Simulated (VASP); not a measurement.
# Cu (P6_3/mmc) in VASP: a series of runs, part 2 of 2

VASP 6.6.1. The steps go on from the part before.

### 3 Single point, PBEsol (10.87 Å³/atom)

The input, INCAR:

```
SYSTEM = Cu
PREC     = Accurate       ! precision mode
ENCUT    = 820            ! plane-wave cutoff, eV
EDIFF    = 1E-6           ! SCF threshold, eV
ISMEAR   = 0              ! smearing method
SIGMA    = 0.15           ! smearing width, eV
LREAL    = .False.        ! projectors in reciprocal space
LASPH    = .True.         ! aspherical terms in the spheres
NELM     = 120            ! most SCF steps
ALGO     = Normal         ! electronic algorithm
ISIF     = 2              ! what is computed and relaxed
LWAVE    = .False.        ! write WAVECAR
LCHARG   = .False.        ! write CHGCAR
GGA      = PS             ! functional
NBANDS   = 26             ! bands
GGA_COMPAT= .False.
```

The input, KPOINTS:

```
Automatic mesh
0
Gamma
  24 24 12
  0 0 0
```

The input, POSCAR:

```
Cu
1.0
    2.3884436216      0.0000000000      0.0000000000
   -1.1942218108      2.0684528518      0.0000000000
    0.0000000000      0.0000000000      4.4004685284
Cu
2
Direct
    0.3333333333      0.6666666667      0.2500000000
    0.6666666667      0.3333333333      0.7500000000
```

Potentials or basis: VASP PAW PBE potentials, release 64 (Cu_sv_GW).

Launch:

```bash
$ cat potpaw_PBE.64/Cu_sv_GW/POTCAR > POTCAR
$ mpirun -np 1 vasp_std > vasp.out
```

OUTCAR:

```text
SYSTEM = Cu
   PREC = Accurate
   ENCUT = 820
   EDIFF = 1E-6
   ISMEAR = 0
   LREAL = .False.
   LASPH = .True.
   NELM = 120
   ISIF = 2
   GGA = PS

 ion  position               nearest neighbor table
   1  0.333  0.667  0.250-   2 2.60   2 2.60   2 2.60   2 2.60   2 2.60   2 2.60
   2  0.667  0.333  0.750-   1 2.60   1 2.60   1 2.60   1 2.60   1 2.60   1 2.60

  LATTYP: Found a hexagonal cell.
 ALAT       =     2.3884436216
 C/A-ratio  =     1.8424000000

  Lattice vectors:

 A1 = (   2.3884436216,   0.0000000000,   0.0000000000)
 A2 = (  -1.1942218108,   2.0684528518,   0.0000000000)
 A3 = (   0.0000000000,   0.0000000000,   4.4004685284)

Analysis of symmetry for initial positions (statically):
=====================================================================
 Subroutine PRICEL returns:
 Original cell was already a primitive cell.

 Routine SETGRP: Setting up the symmetry group for a
 hexagonal supercell.

 Subroutine GETGRP returns: Found 24 space group operations
 (whereof 12 operations were pure point group operations)
 out of a pool of 24 trial point group operations.

The static configuration has the point symmetry D_3d.
 The point group associated with its full space group is D_6h.

Analysis of symmetry for dynamics (positions and initial velocities):
=====================================================================
 Subroutine PRICEL returns:
 Original cell was already a primitive cell.

 Routine SETGRP: Setting up the symmetry group for a
 hexagonal supercell.

 Subroutine GETGRP returns: Found 24 space group operations
 (whereof 12 operations were pure point group operations)
 out of a pool of 24 trial point group operations.

The dynamic configuration has the point symmetry D_3d.
 The point group associated with its full space group is D_6h.

 Subroutine INISYM returns: Found 24 space group operations
 (whereof 12 operations are pure point group operations),
 and found     1 'primitive' translations

----------------------------------------------------------------------------------------

                                     Primitive cell

  volume of cell :      21.7400

  direct lattice vectors                    reciprocal lattice vectors
     2.388443622  0.000000000  0.000000000     0.418682690  0.241726564  0.000000000
    -1.194221811  2.068452852  0.000000000     0.000000000  0.483453127  0.000000000
     0.000000000  0.000000000  4.400468528     0.000000000  0.000000000  0.227248529

  length of vectors
     2.388443622  2.388443622  4.400468528     0.483453127  0.483453127  0.227248529

  position of ions in fractional coordinates (direct lattice)
     0.333333333  0.666666667  0.250000000
     0.666666667  0.333333333  0.750000000

  ion indices of the primitive-cell ions
   primitive index   ion index
                 1           1
                 2           2

----------------------------------------------------------------------------------------

 KPOINTS: Automatic mesh

Automatic generation of k-mesh.
 Grid dimensions read from file:
 generate k-points for:   24   24   12

 Generating k-lattice:

  Cartesian coordinates                     Fractional coordinates (reciprocal lattice)
     0.017445112  0.010071940  0.000000000     0.041666667  0.000000000  0.000000000
     0.000000000  0.020143880  0.000000000     0.000000000  0.041666667  0.000000000
     0.000000000  0.000000000  0.018937377     0.000000000  0.000000000  0.083333333

  Length of vectors
     0.020143880  0.020143880  0.018937377

  Shift w.r.t. Gamma in fractional coordinates (k-lattice)
     0.000000000  0.000000000  0.000000000

 Subroutine IBZKPT returns following result:
 ===========================================

 Found    427 irreducible k-points:

 Following reciprocal coordinates:
            Coordinates               Weight
  0.000000  0.000000  0.000000      1.000000
  0.041667  0.000000  0.000000      6.000000
  0.083333  0.000000  0.000000      6.000000
  0.125000  0.000000  0.000000      6.000000
  0.166667  0.000000  0.000000      6.000000
  0.208333  0.000000  0.000000      6.000000
[... 16 lines left out ...]
  0.416667  0.041667  0.000000     12.000000
  0.458333  0.041667  0.000000     12.000000
 [... further k-points ...]
   k-points           NKPTS =    427   k-points in BZ     NKDIM =    427   number of bands    NBANDS=     26
   number of dos      NEDOS =    301   number of ions     NIONS =      2
   total plane-waves  NPLWV =  24192
   dimension x,y,z NGX =    24 NGY =   24 NGZ =   42
   dimension x,y,z NGXF=    48 NGYF=   48 NGZF=   84
   ions per type =               2
   NGX,Y,Z   is equivalent  to a cutoff of  16.71, 16.71, 15.87 a.u.
   NGXF,Y,Z  is equivalent  to a cutoff of  33.41, 33.41, 31.73 a.u.
 SYSTEM =  Cu
   PREC   = accura    normal or accurate (medium, high low for compatibility)
   ISTART =      0    job   : 0-new  1-cont  2-samecut
   ICHARG =      2    charge: 1-file 2-atom 10-const
   ISPIN  =      1    spin polarized calculation?
   LNONCOLLINEAR =      F non collinear calculations
   LSORBIT =      F    spin-orbit coupling
   LASPH  =      T    aspherical Exc in radial PAW
   ENCUT  =  820.0 eV  60.27 Ry    7.76 a.u.   5.58  5.58 10.27*2*pi/ulx,y,z
   NELM   =    120;   NELMIN=  2; NELMDL= -5     # of ELM steps
   EDIFF  = 0.1E-05   stopping-criterion for ELM
   LREAL  =      F    real-space projection
   EDIFFG = 0.1E-04   stopping-criterion for IOM
   NSW    =      0    number of steps for IOM
   IBRION =     -1    ionic relax: 0-MD 1-quasi-New 2-CG
   NFREE  =      0    steps in history (QN), initial steepest desc. (CG)
   ISIF   =      2    stress and relaxation
   ISYM   =      2    0-nonsym 1-usesym 2-fastsym
   POTIM  = 0.5000    time-step for ionic-motion
   TEBEG  =    0.0;   TEEND  =   0.0 temperature during run
   PSTRESS=    0.0 pullay stress
   NELECT =      38.0000    total number of electrons
   NUPDOWN=      -1.0000    fix difference up-down
   EMIN   =  10.00;   EMAX   =-10.00  energy-range for DOS
   EFERMI =   0.00;   METHOD = LEGACY
   ISMEAR =     0;   SIGMA  =   0.15  broadening in eV -4-tet -1-fermi 0-gaus
   EFERMI_NEDOS =   21; number of points for ismear=-14 and -15
   IALGO  =     38    algorithm
   IMIX   =      4    mixing-type and parameters
     AMIX     =   0.40;   BMIX     =  1.00
     AMIX_MAG =   1.60;   BMIX_MAG =  1.00
  volume/ion in A,a.u.               =      10.87        73.35
  Fermi-wavevector in a.u.,A,eV,Ry     =   1.972042  3.726619 52.912378  3.888950
  Thomas-Fermi vector in A             =   2.994415
   LORBIT       =      0    0 simple, 1 ext, 2 COOP (PROOUT), +10 PAW based schemes
   GGA     = PS    functional components
   LHFCALC =     F    Hartree Fock is set to
   AEXX    =    0.0000 exact exchange contribution
   IVDW    =     0    specifies the selected vdW correction
   LEPSILON=     F    determine dielectric tensor
   LRPA    =     F    only Hartree local field effects (RPA)
 non-spin polarized calculation
 Gauss-broadening in eV      SIGMA  =   0.15
  energy-cutoff  :      820.00
  volume of cell :       21.74
 maximum number of plane-waves:      1188
 NGX is ok and might be reduce to    24

 number of electron      37.9999989 magnetization

 Free energy of the ion-electron system (eV)
  ---------------------------------------------------
  ext. energy  EPLUGINS =         0.00000000
  ---------------------------------------------------
  free energy    TOTEN  =        -8.59370578 eV

  energy without entropy =       -8.58442744  energy(sigma->0) =       -8.58906661

 E-fermi :   8.5215     XC(G=0): -14.0840

 val. band max:        8.5192072484   @ k =   0.2083   0.2083   0.4167
 cond. band min:       8.5244306599   @ k =   0.5000   0.0000   0.1667
 fundamental gap:      0.0052234114
 Fermi energy:         8.5214781517

 k-point     1 :       0.0000    0.0000    0.0000
  band No.  band energies     occupation
      1    -104.0291      2.00000
      2    -104.0184      2.00000
      3     -61.5397      2.00000
      4     -61.4842      2.00000
      5     -61.4842      2.00000
      6     -61.4736      2.00000
[... 18 lines left out ...]
     25      34.4475      0.00000
     26      34.7369      0.00000
[... 644 lines left out ...]
      4     -61.6489      2.00000
      5     -61.5328      2.00000
      6     -61.5158      2.00000
[... 18 lines left out ...]
     25      23.6407      0.00000
     26      30.9131      0.00000

 [... further k-points ...]

------------------------ aborting loop because EDIFF is reached ----------------------------------------

  FORCE on cell =-STRESS in cart. coord.  units (eV):
  Direction    XX          YY          ZZ          XY          YZ          ZX
  --------------------------------------------------------------------------------------
  -------------------------------------------------------------------------------------
  Total        2.5517153      2.5517153     -1.2440597      0.0000000      0.0000000      0.0000000
  in kB      188.0542993    188.0542993    -91.6837315      0.0000000      0.0000000      0.0000000
  external PRESSURE =      94.8082890 kB  Pullay stress =       0.0000000 kB

 VOLUME and BASIS-vectors are now :
 -----------------------------------------------------------------------------
  energy-cutoff  :      820.00
  volume of cell :       21.74
      direct lattice vectors                 reciprocal lattice vectors
     2.388443622  0.000000000  0.000000000     0.418682690  0.241726564  0.000000000
    -1.194221811  2.068452852  0.000000000     0.000000000  0.483453127  0.000000000
     0.000000000  0.000000000  4.400468528     0.000000000  0.000000000  0.227248529

 POSITION                                       TOTAL-FORCE (eV/Angst)
 -----------------------------------------------------------------------------------
     -0.00000      1.37897      1.10012        -0.000000      0.000000      0.000000
      1.19422      0.68948      3.30035         0.000000     -0.000000      0.000000
 -----------------------------------------------------------------------------------
    total drift:                               -0.000000      0.000000     -0.000000

  FREE ENERGIE OF THE ION-ELECTRON SYSTEM (eV)
  ---------------------------------------------------
  free  energy   TOTEN  =        -8.5937057769 eV

  energy  without entropy=       -8.5844274403  energy(sigma->0) =       -8.58906661
```

Wall time 3.5 min (1 thread of Intel Xeon 6975P-C (Granite Rapids), shared host); peak memory 0.55 GiB.

What came out:

```
Free energy            : -8.5937 eV
Pressure               : 9.5 GPa
Band gap on the k mesh : zero (bands 19 and 20 overlap by 6.90 eV)
```

Stress tensor (GPa, compression positive):
```
18.81  0.00  0.00
 0.00 18.81  0.00
 0.00  0.00 -9.17
```

Levels at points of the mesh, in eV from the Fermi level:
| k point | band 15 | band 16 | band 17 | band 18 | band 19 | band 20 | band 21 | band 22 | band 23 | band 24 |
| --- | --- | --- | --- | --- | --- | --- | --- | --- | --- | --- |
| (0.00, 0.00, 0.00) | -3.17 | -2.42 | -2.36 | -2.36 | -1.83 | -1.83 | 2.49 | 20.21 | 23.68 | 25.11 |
| (0.50, 0.00, 0.00) | -2.98 | -1.83 | -1.52 | -1.47 | 0.15 | 2.03 | 7.60 | 7.74 | 10.59 | 10.94 |
| (0.00, 0.00, 0.50) | -3.29 | -3.29 | -2.04 | -2.04 | -2.04 | -2.04 | 10.01 | 10.01 | 24.34 | 24.34 |
| (0.50, 0.00, 0.50) | -2.07 | -2.07 | -1.49 | -1.49 | 0.43 | 0.43 | 5.62 | 5.62 | 16.02 | 16.02 |

Caveat: the stress differs along the axes, from -9 to 19 GPa; the PAW data sets were made with another functional, which shifts forces and pressure a little.

The gap in the log of VASP goes by the Fermi energy; the results here count the filled bands.